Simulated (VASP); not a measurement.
# KF (Fm-3m) in VASP: a series of runs

Runs on KF. Level: PBEsol. Tasks: elastic constants.

Program: VASP 6.6.1. These are calculated values, not measurements. Logs are shortened: lines on timing, memory, paths and dates and some standing lists are left out, and cuts for length are marked.

### 1 The cell of the first run

It takes space group Fm-3m (No. 225, cubic). Conventional cell: a = 5.257 Å, b = 5.257 Å, c = 5.257 Å, α = 90.00°, β = 90.00°, γ = 90.00°. Within 3.5 Å of K (site symmetry m-3m) lie 6 F at 2.63 Å. F (site symmetry m-3m) has 6 K at 2.63 Å within 3.5 Å.

### 2 Elastic constants, PBEsol

Contents of INCAR:

```
SYSTEM = KF
ALGO = Normal ; EDIFF = 1E-8
ENCUT = 600 ; GGA = PS
IBRION = 6 ; ISIF = 3
ISMEAR = 0 ; LASPH = .TRUE.
LCHARG = .FALSE. ; LREAL = .FALSE.
LWAVE = .FALSE. ; NBANDS = 15
NELM = 100 ; NFREE = 2
NSW = 1 ; POTIM = 0.015
PREC = Accurate ; SIGMA = 0.01
```

Contents of KPOINTS:

```
k-points
0
G
  8 8 8
  0 0 0
```

Contents of POSCAR:

```
KF
1.0
    0.0000000000      2.6286375417      2.6286375417
    2.6286375417      0.0000000000      2.6286375417
    2.6286375417      2.6286375417      0.0000000000
K F
1 1
Direct
    0.0000000000      0.0000000000      0.0000000000
    0.5000000000      0.5000000000      0.5000000000
```

Potentials or basis: VASP PAW PBE potentials, release 64 (K_sv, F).

The run is started by

```bash
> cat potpaw_PBE.64/K_sv/POTCAR potpaw_PBE.64/F/POTCAR > POTCAR
> mpirun -np 1 vasp_std > vasp.out
```

OUTCAR:

```text
SYSTEM = KF
   EDIFF = 1E-8
   ENCUT = 600
   GGA = PS
   IBRION = 6
   ISIF = 3
   ISMEAR = 0
   LASPH = .TRUE.
   LREAL = .FALSE.
   NELM = 100
   NFREE = 2
   NSW = 1
   POTIM = 0.015
   PREC = Accurate

 ion  position               nearest neighbor table
   1  0.000  0.000  0.000-   2 2.63   2 2.63   2 2.63   2 2.63   2 2.63   2 2.63
   2  0.500  0.500  0.500-   1 2.63   1 2.63   1 2.63   1 2.63   1 2.63   1 2.63

  LATTYP: Found a face centered cubic cell.
 ALAT       =     5.2572750834

  Lattice vectors:

 A1 = (   0.0000000000,   2.6286375417,   2.6286375417)
 A2 = (   2.6286375417,   0.0000000000,   2.6286375417)
 A3 = (   2.6286375417,   2.6286375417,   0.0000000000)

Analysis of symmetry for initial positions (statically):
=====================================================================
 Subroutine PRICEL returns:
 Original cell was already a primitive cell.

 Routine SETGRP: Setting up the symmetry group for a
 face centered cubic supercell.

 Subroutine GETGRP returns: Found 48 space group operations
 (whereof 48 operations were pure point group operations)
 out of a pool of 48 trial point group operations.

The static configuration has the point symmetry O_h .

Analysis of symmetry for dynamics (positions and initial velocities):
=====================================================================
 Subroutine PRICEL returns:
 Original cell was already a primitive cell.

 Routine SETGRP: Setting up the symmetry group for a
 face centered cubic supercell.

 Subroutine GETGRP returns: Found 48 space group operations
 (whereof 48 operations were pure point group operations)
 out of a pool of 48 trial point group operations.

The dynamic configuration has the point symmetry O_h .

 Subroutine INISYM returns: Found 48 space group operations
 (whereof 48 operations are pure point group operations),
 and found     1 'primitive' translations

----------------------------------------------------------------------------------------

                                     Primitive cell

  volume of cell :      36.3264

  direct lattice vectors                    reciprocal lattice vectors
     0.000000000  2.628637542  2.628637542    -0.190212607  0.190212607  0.190212607
     2.628637542  0.000000000  2.628637542     0.190212607 -0.190212607  0.190212607
     2.628637542  2.628637542  0.000000000     0.190212607  0.190212607 -0.190212607

  length of vectors
     3.717454862  3.717454862  3.717454862     0.329457900  0.329457900  0.329457900

  position of ions in fractional coordinates (direct lattice)
     0.000000000  0.000000000  0.000000000
     0.500000000  0.500000000  0.500000000

  ion indices of the primitive-cell ions
   primitive index   ion index
                 1           1
                 2           2

----------------------------------------------------------------------------------------

 KPOINTS: k-points

Automatic generation of k-mesh.
 Grid dimensions read from file:
 generate k-points for:    8    8    8

 Generating k-lattice:

  Cartesian coordinates                     Fractional coordinates (reciprocal lattice)
    -0.023776576  0.023776576  0.023776576     0.125000000  0.000000000  0.000000000
     0.023776576 -0.023776576  0.023776576     0.000000000  0.125000000  0.000000000
     0.023776576  0.023776576 -0.023776576     0.000000000  0.000000000  0.125000000

  Length of vectors
     0.041182237  0.041182237  0.041182237
[... 111 lines left out ...]
  -------------------------------------------------------------------------------------
  Total        0.2412374      0.2412374      0.2412374     -0.0000000      0.0000000      0.0000000
  in kB       10.6397925     10.6397925     10.6397925     -0.0000000      0.0000000      0.0000000
  external PRESSURE =      10.6397925 kB  Pullay stress =       0.0000000 kB
[... 89 lines left out ...]
  FREE ENERGIE OF THE ION-ELECTRON SYSTEM (eV)
  ---------------------------------------------------
  free  energy   TOTEN  =        -8.5107882385 eV

  energy  without entropy=       -8.5107882385  energy(sigma->0) =       -8.51078824

[... ionic steps 4 to 14 ...]

--------------------------------------- Ionic step       15  -------------------------------------------

 number of electron      16.0000009 magnetization

------------------------ aborting loop because EDIFF is reached ----------------------------------------
[... 67 lines left out ...]
--------------------------------------- Ionic step       17  -------------------------------------------

 number of electron      16.0000003 magnetization

 Free energy of the ion-electron system (eV)
  ---------------------------------------------------
  ext. energy  EPLUGINS =         0.00000000
  ---------------------------------------------------
  free energy    TOTEN  =        -8.51646764 eV

  energy without entropy =       -8.51646764  energy(sigma->0) =       -8.51646764

 E-fermi :  -2.7194     XC(G=0):  -8.8475

 val. band max:       -2.7782771036   @ k =   0.0000   0.0000   0.0000
 cond. band min:       3.5027830296   @ k =   0.0000   0.0000   0.0000
 fundamental gap:      6.2810601332
 Fermi energy:        -2.7193689723

 k-point     1 :       0.0000    0.0000    0.0000
  band No.  band energies     occupation
      1     -28.6090      2.00000
      2     -21.3332      2.00000
      3     -11.8809      2.00000
      4     -11.8808      2.00000
      5     -11.8808      2.00000
      6      -2.7784      2.00000
      7      -2.7784      2.00000
      8      -2.7783      2.00000
      9       3.5028      0.00000
     10       7.9854      0.00000
     11       7.9858      0.00000
     12       7.9858      0.00000
     13       9.7299      0.00000
     14       9.7307      0.00000
[... 401 lines left out ...]
      2     -21.4257      2.00000
      3     -12.2566      2.00000
      4     -12.1409      2.00000
      5     -11.9626      2.00000
      6      -3.3974      2.00000
      7      -3.0856      2.00000
      8      -3.0508      2.00000
      9       6.7100      0.00000
     10       7.4332      0.00000
     11       9.1330      0.00000
     12      10.1847      0.00000
     13      11.5207      0.00000
     14      12.6260      0.00000
     15      12.9470      0.00000

 [... further k-points ...]

------------------------ aborting loop because EDIFF is reached ----------------------------------------

  FORCE on cell =-STRESS in cart. coord.  units (eV):
  Direction    XX          YY          ZZ          XY          YZ          ZX
  --------------------------------------------------------------------------------------
  -------------------------------------------------------------------------------------
  Total        0.2442723      0.2410488      0.2410488     -0.0000000      0.0000000      0.0000000
  in kB       10.7736448     10.6314749     10.6314749     -0.0000000      0.0000000      0.0000000
  external PRESSURE =      10.6788649 kB  Pullay stress =       0.0000000 kB
[... 17 lines left out ...]
  FREE ENERGIE OF THE ION-ELECTRON SYSTEM (eV)
  ---------------------------------------------------
  free  energy   TOTEN  =        -8.5164676445 eV

  energy  without entropy=       -8.5164676445  energy(sigma->0) =       -8.51646764

 INTERNAL STRAIN TENSORS FROM STRAINED CELLS
 ============================================

 INTERNAL STRAIN TENSOR FOR ION    1 for displacements in x,y,z  (eV/Angst):
          X           Y           Z          XY          YZ          ZX
  --------------------------------------------------------------------------------
  x     0.00000    -0.00000    -0.00000     0.00000    -0.00000    -0.00000
  y     0.00000     0.00000     0.00000    -0.00000     0.00000     0.00000
  z    -0.00000     0.00000    -0.00000     0.00000    -0.00000     0.00000

 INTERNAL STRAIN TENSORS FROM DISPLACED ATOMS
 ============================================

 INTERNAL STRAIN TENSOR FOR ION    1 for displacements in x,y,z  (eV/Angst):
          X           Y           Z          XY          YZ          ZX
  --------------------------------------------------------------------------------
  x     0.00000     0.00000     0.00000     0.00000     0.00000     0.00000
  y     0.00000     0.00000     0.00000     0.00000     0.00000     0.00000
  z     0.00000     0.00000     0.00000     0.00000     0.00000     0.00000

 INTERNAL STRAIN TENSOR FOR ION    2 for displacements in x,y,z  (eV/Angst):
          X           Y           Z          XY          YZ          ZX
  --------------------------------------------------------------------------------
  x     0.00000     0.00000     0.00000     0.00000     0.00000     0.00000
  y     0.00000     0.00000     0.00000     0.00000     0.00000     0.00000
  z     0.00000     0.00000     0.00000     0.00000     0.00000     0.00000

 Eigenvectors and eigenvalues of the dynamical matrix
 ----------------------------------------------------

   1 f  =    5.939217 THz    37.317200 2PiTHz  198.110952 cm-1    24.562616 meV
             X         Y         Z           dx          dy          dz
      0.000000  0.000000  0.000000    -0.000000   -0.568628    0.000000
      2.628638  2.628638  2.628638     0.000000    0.822595    0.000000
[... 21 lines left out ...]
   6 f/i=    0.023284 THz     0.146299 2PiTHz    0.776676 cm-1     0.096295 meV
             X         Y         Z           dx          dy          dz
      0.000000  0.000000  0.000000     0.001711   -0.433050    0.699376
      2.628638  2.628638  2.628638     0.001183   -0.299350    0.483452

--------------------------------------------------------------------------------------------------------

 ELASTIC MODULI CONTR FROM IONIC RELAXATION (kBar)
 Direction    XX          YY          ZZ          XY          YZ          ZX
 --------------------------------------------------------------------------------
 XX           0.0000      0.0000      0.0000      0.0000      0.0000      0.0000
 YY           0.0000      0.0000      0.0000      0.0000      0.0000      0.0000
 ZZ           0.0000      0.0000      0.0000      0.0000      0.0000      0.0000
 XY           0.0000      0.0000      0.0000      0.0000      0.0000      0.0000
 YZ           0.0000      0.0000      0.0000      0.0000      0.0000      0.0000
 ZX           0.0000      0.0000      0.0000      0.0000      0.0000      0.0000
 --------------------------------------------------------------------------------

 TOTAL ELASTIC MODULI (kBar)
 Direction    XX          YY          ZZ          XY          YZ          ZX
 --------------------------------------------------------------------------------
 XX         824.9950    150.8119    150.8119      0.0000      0.0000      0.0000
 YY         150.8119    824.9950    150.8119     -0.0000     -0.0000      0.0000
 ZZ         150.8119    150.8119    824.9950      0.0000     -0.0000      0.0000
 XY           0.0000     -0.0000      0.0000    128.0006      0.0000      0.0000
 YZ           0.0000     -0.0000     -0.0000      0.0000    128.0006      0.0000
 ZX           0.0000      0.0000      0.0000      0.0000      0.0000    128.0006
 --------------------------------------------------------------------------------
```

Run time: 5.7 min. Hardware: 1 thread of Intel Xeon 6975P-C (Granite Rapids), shared host; peak memory 0.3 GiB.

Results:

- Elastic constants C11, C12, C44: 84, 16, 13 GPa
- Voigt bulk modulus: 39 GPa
- Highest phonon frequency at Γ, LO-TO splitting left out: 198 cm⁻¹

Phonon frequencies in cm⁻¹ (negative: imaginary):
```csv
q point,frequencies
"(0.000, 0.000, 0.000)",-1 -1 -1 198 198 198
```

Elastic tensor in Voigt notation (GPa, in the Cartesian axes of the cell as first typed):
```
84 16 16  0  0  0
16 84 16  0  0  0
16 16 84  0  0  0
 0  0  0 13  0  0
 0  0  0  0 13  0
 0  0  0  0  0 13
```

Clamped-ion elastic tensor (GPa):
```
84 16 16  0  0  0
16 84 16  0  0  0
16 16 84  0  0  0
 0  0  0 13  0  0
 0  0  0  0 13  0
 0  0  0  0  0 13
```

Note on the elastic constants: the cell is under a pressure of 1.1 GPa, the mean of the first three numbers on the first "in kB" line of OUTCAR. VASP's IBRION = 6 tables leave the pressure out of the nine constants of the upper-left block (C11, C12, …, C33). This is a convention, and it matters only for a stressed cell: the moduli and the test of stability need the slopes of stress against strain, which include it. So 1.1 GPa was added to those nine, and the others, such as C44, are unchanged. That makes C11 84 GPa in place of 82, and the Voigt bulk modulus 39 GPa in place of 38. The table in the OUTCAR excerpt is as VASP printed it.

Caveat: the cell is under stress, which shifts elastic constants; the PAW data sets were made with another functional, which shifts forces and pressure a little.

### 3 Elastic constants, PBEsol

This run uses another cell than the first one, of 18.70 Å³/atom.

Contents of INCAR:

```
ALGO     = Normal         # electronic algorithm
EDIFF    = 1E-8           # SCF threshold, eV
ENCUT    = 600            # plane-wave cutoff, eV
GGA      = PS             # functional
IBRION   = 6              # ionic algorithm
ISIF     = 3              # what is computed and relaxed
ISMEAR   = 0              # smearing method
LASPH    = True           # aspherical terms in the spheres
LCHARG   = False          # write CHGCAR
LREAL    = False          # projectors in reciprocal space
LWAVE    = False          # write WAVECAR
NBANDS   = 15             # bands
NELM     = 80             # most SCF steps
NFREE    = 2            
NSW      = 1              # ionic steps
POTIM    = 0.015          # step
PREC     = Accurate       # precision mode
SIGMA    = 0.01           # smearing width, eV
```

Contents of KPOINTS:

```
k-points
0
Gamma
  8 8 8
```

Contents of POSCAR:

```
KF
1.0
    0.0000000000      2.6541886808      2.6541886808
    2.6541886808      0.0000000000      2.6541886808
    2.6541886808      2.6541886808      0.0000000000
K F
1 1
Direct
    0.0000000000      0.0000000000      0.0000000000
    0.5000000000      0.5000000000      0.5000000000
```

Potentials or basis: VASP PAW PBE potentials, release 64 (K_sv, F).

The run is started by

```bash
> cat potpaw_PBE.64/K_sv/POTCAR potpaw_PBE.64/F/POTCAR > POTCAR
> mpirun -np 1 vasp_std > vasp.out
```

OUTCAR:

```text
EDIFF = 1E-8
   ENCUT = 600
   GGA = PS
   IBRION = 6
   ISIF = 3
   ISMEAR = 0
   LASPH = True
   LREAL = False
   NELM = 80
   NFREE = 2
   NSW = 1
   POTIM = 0.015
   PREC = Accurate

 ion  position               nearest neighbor table
   1  0.000  0.000  0.000-   2 2.65   2 2.65   2 2.65   2 2.65   2 2.65   2 2.65
[... 884 lines left out ...]
      0.000000  0.000000  0.000000     0.000000    0.000000   -0.571233
      2.654189  2.654189  2.654189     0.000000    0.000000    0.820788
[... 21 lines left out ...]
   6 f/i=    0.004118 THz     0.025877 2PiTHz    0.137374 cm-1     0.017032 meV
             X         Y         Z           dx          dy          dz
      0.000000  0.000000  0.000000    -0.027595    0.008422   -0.820281
      2.654189  2.654189  2.654189    -0.019205    0.005861   -0.570880

--------------------------------------------------------------------------------------------------------

 ELASTIC MODULI CONTR FROM IONIC RELAXATION (kBar)
 Direction    XX          YY          ZZ          XY          YZ          ZX
 --------------------------------------------------------------------------------
 XX           0.0000      0.0000      0.0000      0.0000      0.0000      0.0000
 YY           0.0000      0.0000      0.0000      0.0000      0.0000      0.0000
 ZZ           0.0000      0.0000      0.0000      0.0000      0.0000      0.0000
 XY           0.0000      0.0000      0.0000      0.0000      0.0000      0.0000
 YZ           0.0000      0.0000      0.0000      0.0000      0.0000      0.0000
 ZX           0.0000      0.0000      0.0000      0.0000      0.0000      0.0000
 --------------------------------------------------------------------------------

 TOTAL ELASTIC MODULI (kBar)
 Direction    XX          YY          ZZ          XY          YZ          ZX
 --------------------------------------------------------------------------------
 XX         713.7240    143.9928    143.9928      0.0000      0.0000     -0.0000
 YY         143.9928    713.7240    143.9928      0.0000     -0.0000      0.0000
 ZZ         143.9928    143.9928    713.7240      0.0000     -0.0000      0.0000
 XY           0.0000      0.0000      0.0000    132.5802      0.0000      0.0000
 YZ           0.0000     -0.0000     -0.0000      0.0000    132.5802      0.0000
 ZX          -0.0000      0.0000      0.0000      0.0000      0.0000    132.5802
 --------------------------------------------------------------------------------
```

stdout:

```text
POSCAR found type information on POSCAR K F
 POSCAR found :  2 types and       2 ions
 scaLAPACK will be used
 -----------------------------------------------------------------------------
|                                                                             |
|                                                                             |
|     You enforced a specific xc type in the INCAR file but a different       |
|     I HOPE YOU KNOW WHAT YOU ARE DOING!                                     |
[... 32 lines left out ...]
 Finite differences progress:
 bond charge predicted
 Finite differences progress:
 bond charge predicted
 Finite differences progress:
 bond charge predicted
 Finite differences progress:
 bond charge predicted
 Finite differences progress:
 bond charge predicted
 Finite differences progress:
 bond charge predicted
 Finite differences progress:
```

Wall time 6.1 min (1 thread of Intel Xeon 6975P-C (Granite Rapids), shared host); peak memory 0.3 GiB.

Results:

```
Elastic constants C11, C12, C44                         : 71, 14, 13 GPa
Voigt bulk modulus                                      : 33 GPa
Highest phonon frequency at Γ, LO-TO splitting left out : 183 cm⁻¹
```

Phonon frequencies in cm⁻¹ (negative: imaginary):
| q point | frequencies |
| --- | --- |
| (0.000, 0.000, 0.000) | 0 0 0 183 183 183 |

Elastic tensor in Voigt notation (GPa, in the Cartesian axes of the cell as first typed):
```
71 14 14  0  0  0
14 71 14  0  0  0
14 14 71  0  0  0
 0  0  0 13  0  0
 0  0  0  0 13  0
 0  0  0  0  0 13
```

Clamped-ion elastic tensor (GPa):
```
71 14 14  0  0  0
14 71 14  0  0  0
14 14 71  0  0  0
 0  0  0 13  0  0
 0  0  0  0 13  0
 0  0  0  0  0 13
```

Caveat: the PAW data sets were made with another functional, which shifts forces and pressure a little.
